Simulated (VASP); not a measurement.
A run of VASP 6.6.1:

INCAR

```
  ALGO = Normal
  EDIFF = 1E-6
  EDIFFG = -0.005
  ENCUT = 600
  GGA = CA
  IBRION = 2
  ISIF = 3
  ISMEAR = 0
  LASPH = True
  LCHARG = False
  LREAL = False
  LWAVE = False
  NELM = 100
  NSW = 70
  PREC = Accurate
  SIGMA = 0.1
```

The input KPOINTS:

```
k-points
0
Gamma
  12 12 12
```

File POSCAR:

```
GaPt3
1.0
    3.9424667735      0.0000000000      0.0000000000
    0.0000000000      3.9424667735      0.0000000000
    0.0000000000      0.0000000000      3.9424667735
Ga Pt
1 3
Direct
    0.0000000000      0.0000000000      0.0000000000
    0.0000000000      0.5000000000      0.5000000000
    0.5000000000      0.5000000000      0.0000000000
    0.5000000000      0.0000000000      0.5000000000
```

Potentials or basis: VASP PAW LDA potentials, release 64 (Ga_d, Pt).

Run with:

```bash
$ cat potpaw_LDA.64/Ga_d/POTCAR potpaw_LDA.64/Pt/POTCAR > POTCAR
$ mpirun -np 1 vasp_std > vasp.out
```

Hardware: 1 thread of Intel(R) Xeon(R) Platinum 8559C (Emerald Rapids) (shared host).

Q: Estimate the wall time of this run.

A: Run time: 3.7 min on 1 thread of Intel(R) Xeon(R) Platinum 8559C (Emerald Rapids), with other jobs on the host, peak memory 0.28 GiB. Counts: scf iterations 53, k points 84, ion steps 7.
